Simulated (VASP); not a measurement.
# Ge2Sb2Se (P2/m) in VASP: single point with PBE

Aim: the single point of Ge2Sb2Se with PBE.

Program: VASP 6.6.1. These are calculated values, not measurements. Logs are shortened: lines on timing, memory, paths and dates and some standing lists are left out, and cuts for length are marked.

### Step 1. The cell of the first run

It takes space group P2/m (No. 10, monoclinic). The conventional cell has a = 4.335 Å, b = 8.791 Å, c = 5.162 Å, α = 90.00°, β = 108.76°, γ = 90.00°. Within 3.6 Å of Ge (site symmetry 2) lie 3 Sb at 2.64 to 2.79 Å and 2 Se at 3.12 Å and 1 Ge at 3.51 Å. Within 3.5 Å of Sb (site symmetry 2/m) lie 2 Ge at 2.64 Å. Within 3.7 Å of Sb (site symmetry 2/m) lie 2 Se at 2.79 Å and 4 Ge at 2.79 Å. Within 3.7 Å of Se (site symmetry 2/m) lie 2 Sb at 2.79 Å and 4 Ge at 3.12 Å.

The cell was generated, and may not be a known phase.

### Step 2. Single point, PBE

INCAR reads:

```
  PREC = Accurate
  ENCUT = 500
  EDIFF = 1E-6
  ISMEAR = 0
  SIGMA = 0.15
  LREAL = F
  LASPH = T
  NELM = 120
  ALGO = Normal
  ISIF = 2
  LWAVE = F
  LCHARG = T
  GGA = PE
  LELF = T
  LVHAR = T
  NBANDS = 30
  GGA_COMPAT = F
```

KPOINTS reads:

```
regular mesh
0
Gamma
  3 2 3
```

POSCAR reads:

```
Ge2Sb2Se
1.0
    4.2970749157      0.0000000000     -0.5708454152
    0.0000000000      8.7913699696      0.0000000000
   -2.0078904644      0.0000000000      5.1971839677
Ge Sb Se
2 2 1
Direct
    0.0000000000      0.6996041660      0.0000000000
    0.0000000000      0.3003958340      0.0000000000
    0.0000000000      0.0000000000      0.0000000000
    0.5000000000      0.5000000000      0.0000000000
    0.5000000000      0.5000000000      0.5000000000
```

Potentials or basis: VASP PAW PBE potentials, release 64 (Ge_d, Sb, Se).

The run is started by

```sh
cat potpaw_PBE.64/Ge_d/POTCAR potpaw_PBE.64/Sb/POTCAR potpaw_PBE.64/Se/POTCAR > POTCAR
mpirun -np 1 vasp_std > vasp.out
```

OUTCAR:

```text
PREC = Accurate
   ENCUT = 500
   EDIFF = 1E-6
   ISMEAR = 0
   LREAL = F
   LASPH = T
   NELM = 120
   ISIF = 2
   GGA = PE

 ion  position               nearest neighbor table
   1  0.000  0.700  0.000-   3 2.64   4 2.79   4 2.79
   2  0.000  0.300  0.000-   3 2.64   4 2.79   4 2.79
   3  0.000  0.000  0.000-   1 2.64   2 2.64
   4  0.500  0.500  0.000-   5 2.79   5 2.79   1 2.79   2 2.79   1 2.79   2 2.79
   5  0.500  0.500  0.500-   4 2.79   4 2.79

  LATTYP: Found a simple monoclinic cell.
 ALAT       =     4.3348261002
 B/A-ratio  =     2.0280790432
 C/A-ratio  =     1.1907564147
 COS(beta)  =    -0.3216008565

  Lattice vectors:

 A1 = (   4.2970749157,   0.0000000000,  -0.5708454152)
 A2 = (   0.0000000000,  -8.7913699696,   0.0000000000)
 A3 = (  -2.2891844513,   0.0000000000,  -4.6263385525)

Analysis of symmetry for initial positions (statically):
=====================================================================
 Subroutine PRICEL returns:
 Original cell was already a primitive cell.

 Routine SETGRP: Setting up the symmetry group for a
 simple monoclinic supercell.

 Subroutine GETGRP returns: Found  4 space group operations
 (whereof  4 operations were pure point group operations)
 out of a pool of  4 trial point group operations.

The static configuration has the point symmetry C_2h.

Analysis of symmetry for dynamics (positions and initial velocities):
=====================================================================
 Subroutine PRICEL returns:
 Original cell was already a primitive cell.

 Routine SETGRP: Setting up the symmetry group for a
 simple monoclinic supercell.

 Subroutine GETGRP returns: Found  4 space group operations
 (whereof  4 operations were pure point group operations)
 out of a pool of  4 trial point group operations.

The dynamic configuration has the point symmetry C_2h.

 Subroutine INISYM returns: Found  4 space group operations
 (whereof  4 operations are pure point group operations),
 and found     1 'primitive' translations

----------------------------------------------------------------------------------------

                                     Primitive cell

  volume of cell :     186.2583

  direct lattice vectors                    reciprocal lattice vectors
     4.297074916  0.000000000 -0.570845415     0.245306468  0.000000000  0.094772192
     0.000000000  8.791369970  0.000000000     0.000000000  0.113747915  0.000000000
    -2.007890464  0.000000000  5.197183968     0.026943836  0.000000000  0.202821428

  length of vectors
     4.334826100  8.791369970  5.571565786     0.262977246  0.113747915  0.204603279

  position of ions in fractional coordinates (direct lattice)
     0.000000000  0.699604166  0.000000000
     0.000000000  0.300395834  0.000000000
     0.000000000  0.000000000  0.000000000
     0.500000000  0.500000000  1.000000000
     0.500000000  0.500000000  0.500000000

  ion indices of the primitive-cell ions
   primitive index   ion index
                 1           1
                 2           2
                 3           3
                 4           4
                 5           5

----------------------------------------------------------------------------------------

 KPOINTS: regular mesh

Automatic generation of k-mesh.
 Grid dimensions read from file:
 generate k-points for:    3    2    3

 Generating k-lattice:

  Cartesian coordinates                     Fractional coordinates (reciprocal lattice)
     0.081768823  0.000000000  0.031590731     0.333333333  0.000000000 -0.000000000
     0.000000000  0.056873957  0.000000000     0.000000000  0.500000000  0.000000000
     0.008981279  0.000000000  0.067607143    -0.000000000  0.000000000  0.333333333

  Length of vectors
     0.087659082  0.056873957  0.068201093

  Shift w.r.t. Gamma in fractional coordinates (k-lattice)
     0.000000000  0.000000000  0.000000000

 Subroutine IBZKPT returns following result:
 ===========================================

 Found     10 irreducible k-points:

 Following reciprocal coordinates:
            Coordinates               Weight
  0.000000  0.000000  0.000000      1.000000
  0.333333  0.000000  0.000000      2.000000
  0.000000  0.500000  0.000000      1.000000
  0.333333  0.500000  0.000000      2.000000
 -0.000000  0.000000  0.333333      2.000000
  0.333333  0.000000  0.333333      2.000000
 -0.333333  0.000000  0.333333      2.000000
 -0.000000  0.500000  0.333333      2.000000
  0.333333  0.500000  0.333333      2.000000
 -0.333333  0.500000  0.333333      2.000000
   k-points           NKPTS =     10   k-points in BZ     NKDIM =     10   number of bands    NBANDS=     30
   number of dos      NEDOS =    301   number of ions     NIONS =      5
   total plane-waves  NPLWV =  86016
   dimension x,y,z NGX =    32 NGY =   64 NGZ =   42
   dimension x,y,z NGXF=    64 NGYF=  128 NGZF=   84
   ions per type =               2   2   1
   NGX,Y,Z   is equivalent  to a cutoff of  12.27, 12.10, 12.53 a.u.
   NGXF,Y,Z  is equivalent  to a cutoff of  24.54, 24.20, 25.06 a.u.
 SYSTEM =  unknown system
   PREC   = accura    normal or accurate (medium, high low for compatibility)
   ISTART =      0    job   : 0-new  1-cont  2-samecut
   ICHARG =      2    charge: 1-file 2-atom 10-const
   ISPIN  =      1    spin polarized calculation?
   LNONCOLLINEAR =      F non collinear calculations
   LSORBIT =      F    spin-orbit coupling
   LASPH  =      T    aspherical Exc in radial PAW
   ENCUT  =  500.0 eV  36.75 Ry    6.06 a.u.   7.90 16.03 10.16*2*pi/ulx,y,z
   NELM   =    120;   NELMIN=  2; NELMDL= -5     # of ELM steps
   EDIFF  = 0.1E-05   stopping-criterion for ELM
   LREAL  =      F    real-space projection
   EDIFFG = 0.1E-04   stopping-criterion for IOM
   NSW    =      0    number of steps for IOM
   IBRION =     -1    ionic relax: 0-MD 1-quasi-New 2-CG
   NFREE  =      0    steps in history (QN), initial steepest desc. (CG)
   ISIF   =      2    stress and relaxation
   ISYM   =      2    0-nonsym 1-usesym 2-fastsym
   POTIM  = 0.5000    time-step for ionic-motion
   TEBEG  =    0.0;   TEEND  =   0.0 temperature during run
   PSTRESS=    0.0 pullay stress
   NELECT =      44.0000    total number of electrons
   NUPDOWN=      -1.0000    fix difference up-down
   EMIN   =  10.00;   EMAX   =-10.00  energy-range for DOS
   EFERMI =   0.00;   METHOD = LEGACY
   ISMEAR =     0;   SIGMA  =   0.15  broadening in eV -4-tet -1-fermi 0-gaus
   EFERMI_NEDOS =   21; number of points for ismear=-14 and -15
   IALGO  =     38    algorithm
   IMIX   =      4    mixing-type and parameters
     AMIX     =   0.40;   BMIX     =  1.00
     AMIX_MAG =   1.60;   BMIX_MAG =  1.00
  volume/ion in A,a.u.               =      37.25       251.39
  Fermi-wavevector in a.u.,A,eV,Ry     =   1.012016  1.912432 13.934753  1.024175
  Thomas-Fermi vector in A             =   2.145100
   LORBIT       =      0    0 simple, 1 ext, 2 COOP (PROOUT), +10 PAW based schemes
   GGA     = PE    functional components
   LHFCALC =     F    Hartree Fock is set to
   AEXX    =    0.0000 exact exchange contribution
   IVDW    =     0    specifies the selected vdW correction
   LEPSILON=     F    determine dielectric tensor
   LRPA    =     F    only Hartree local field effects (RPA)
 non-spin polarized calculation
 Gauss-broadening in eV      SIGMA  =   0.15
  energy-cutoff  :      500.00
  volume of cell :      186.26
 maximum number of plane-waves:      4749
   NGX = 15   NGY = 33   NGZ = 21

 number of electron      43.9999985 magnetization

 Free energy of the ion-electron system (eV)
  ---------------------------------------------------
  ext. energy  EPLUGINS =         0.00000000
  ---------------------------------------------------
  free energy    TOTEN  =       -18.49218762 eV

  energy without entropy =      -18.45036384  energy(sigma->0) =      -18.47127573

 E-fermi :   2.4143     XC(G=0):  -7.8292

 val. band max:        2.3864703035   @ k =  -0.3333   0.0000   0.3333
 cond. band min:       2.4577433892   @ k =   0.3333   0.5000   0.0000
 fundamental gap:      0.0712730857
 Fermi energy:         2.4143379122

 k-point     1 :       0.0000    0.0000    0.0000
  band No.  band energies     occupation
      1     -22.5421      2.00000
      2     -22.5395      2.00000
      3     -22.5314      2.00000
      4     -22.5309      2.00000
      5     -22.5170      2.00000
      6     -22.5123      2.00000
[... 22 lines left out ...]
     29       7.0414      0.00000
     30       7.0597      0.00000

 k-point     2 :       0.3333    0.0000    0.0000
  band No.  band energies     occupation
      1     -22.5413      2.00000
      2     -22.5384      2.00000
      3     -22.5314      2.00000
      4     -22.5308      2.00000
      5     -22.5174      2.00000
      6     -22.5127      2.00000
[... 22 lines left out ...]
     29       6.9117      0.00000
     30       7.4956      0.00000

 k-point     3 :       0.0000    0.5000    0.0000
  band No.  band energies     occupation
      1     -22.5423      2.00000
      2     -22.5394      2.00000
      3     -22.5314      2.00000
      4     -22.5309      2.00000
      5     -22.5167      2.00000
      6     -22.5125      2.00000
[... 22 lines left out ...]
     29       6.2067      0.00000
     30       6.8037      0.00000

 k-point     4 :       0.3333    0.5000    0.0000
  band No.  band energies     occupation
      1     -22.5415      2.00000
      2     -22.5382      2.00000
      3     -22.5314      2.00000
      4     -22.5308      2.00000
      5     -22.5171      2.00000
      6     -22.5130      2.00000
[... 22 lines left out ...]
     29       6.9924      0.00000
     30       7.7167      0.00000

 k-point     5 :      -0.0000    0.0000    0.3333
  band No.  band energies     occupation
      1     -22.5419      2.00000
      2     -22.5394      2.00000
      3     -22.5314      2.00000
      4     -22.5309      2.00000
      5     -22.5172      2.00000
      6     -22.5123      2.00000
[... 22 lines left out ...]
     29       7.4177      0.00000
     30       7.6063      0.00000

 k-point     6 :       0.3333    0.0000    0.3333
  band No.  band energies     occupation
      1     -22.5413      2.00000
      2     -22.5384      2.00000
      3     -22.5314      2.00000
      4     -22.5307      2.00000
      5     -22.5174      2.00000
      6     -22.5127      2.00000
[... 22 lines left out ...]
     29       7.3193      0.00000
     30       7.9740      0.00000

 k-point     7 :      -0.3333    0.0000    0.3333
  band No.  band energies     occupation
      1     -22.5415      2.00000
      2     -22.5385      2.00000
      3     -22.5314      2.00000
      4     -22.5307      2.00000
      5     -22.5172      2.00000
      6     -22.5127      2.00000
[... 22 lines left out ...]
     29       7.2518      0.00000
     30       7.3459      0.00000

 k-point     8 :      -0.0000    0.5000    0.3333
  band No.  band energies     occupation
      1     -22.5421      2.00000
      2     -22.5393      2.00000
      3     -22.5314      2.00000
      4     -22.5309      2.00000
      5     -22.5169      2.00000
      6     -22.5126      2.00000
[... 22 lines left out ...]
     29       6.2769      0.00000
     30       6.5252      0.00000

 k-point     9 :       0.3333    0.5000    0.3333
  band No.  band energies     occupation
      1     -22.5415      2.00000
      2     -22.5383      2.00000
      3     -22.5314      2.00000
      4     -22.5307      2.00000
      5     -22.5171      2.00000
      6     -22.5130      2.00000
[... 22 lines left out ...]
     29       7.5489      0.00000
     30       7.8171      0.00000

 k-point    10 :      -0.3333    0.5000    0.3333
  band No.  band energies     occupation
      1     -22.5417      2.00000
      2     -22.5384      2.00000
      3     -22.5314      2.00000
      4     -22.5307      2.00000
      5     -22.5169      2.00000
      6     -22.5129      2.00000
[... 22 lines left out ...]
     29       7.6167      0.00000
     30       7.7659      0.00000

------------------------ aborting loop because EDIFF is reached ----------------------------------------

  FORCE on cell =-STRESS in cart. coord.  units (eV):
  Direction    XX          YY          ZZ          XY          YZ          ZX
  --------------------------------------------------------------------------------------
  -------------------------------------------------------------------------------------
  Total       -0.2141731      0.3286585     -0.1777492      0.0000000      0.0000000      0.0867699
  in kB       -1.8422983      2.8270912     -1.5289827      0.0000000      0.0000000      0.7463870
  external PRESSURE =      -0.1813966 kB  Pullay stress =       0.0000000 kB

 VOLUME and BASIS-vectors are now :
 -----------------------------------------------------------------------------
  energy-cutoff  :      500.00
  volume of cell :      186.26
      direct lattice vectors                 reciprocal lattice vectors
     4.297074916  0.000000000 -0.570845415     0.245306468  0.000000000  0.094772192
     0.000000000  8.791369970  0.000000000     0.000000000  0.113747915  0.000000000
    -2.007890464  0.000000000  5.197183968     0.026943836  0.000000000  0.202821428

 POSITION                                       TOTAL-FORCE (eV/Angst)
 -----------------------------------------------------------------------------------
      0.00000      6.15048      0.00000        -0.000000     -0.054279     -0.000000
      0.00000      2.64089      0.00000        -0.000000      0.054279      0.000000
      0.00000      0.00000      0.00000         0.000000      0.000000     -0.000000
      2.14854      4.39568     -0.28542        -0.000000      0.000000     -0.000000
      1.14459      4.39568      2.31317         0.000000      0.000000     -0.000000
 -----------------------------------------------------------------------------------
    total drift:                                0.000000     -0.000000      0.000000

  FREE ENERGIE OF THE ION-ELECTRON SYSTEM (eV)
  ---------------------------------------------------
  free  energy   TOTEN  =       -18.4921876213 eV

  energy  without entropy=      -18.4503638430  energy(sigma->0) =      -18.47127573
```

Wall time 56 s (1 thread of Intel Xeon 8481C, shared host); peak memory 0.3 GiB.

Results:

| Quantity | Value |
| --- | --- |
| Free energy | -18.4922 eV |
| Pressure | 0.0 GPa |
| Largest force | 0.054 eV/Å |
| Band gap on the k mesh | zero (bands 22 and 23 overlap by 0.88 eV) |

Forces in eV/Å, atoms in the order of the input:
```
Ge   0.000 -0.054  0.000
Ge   0.000  0.054  0.000
Sb   0.000  0.000  0.000
Sb   0.000  0.000  0.000
Se   0.000  0.000  0.000
```

Caveat: the k points lie up to 0.51 Å⁻¹ apart, too coarse for converged energies and pressures of a metal; spin-orbit coupling is left out, which moves the levels of the heavy elements.

The gap in the log of VASP goes by the Fermi energy; the results here count the filled bands.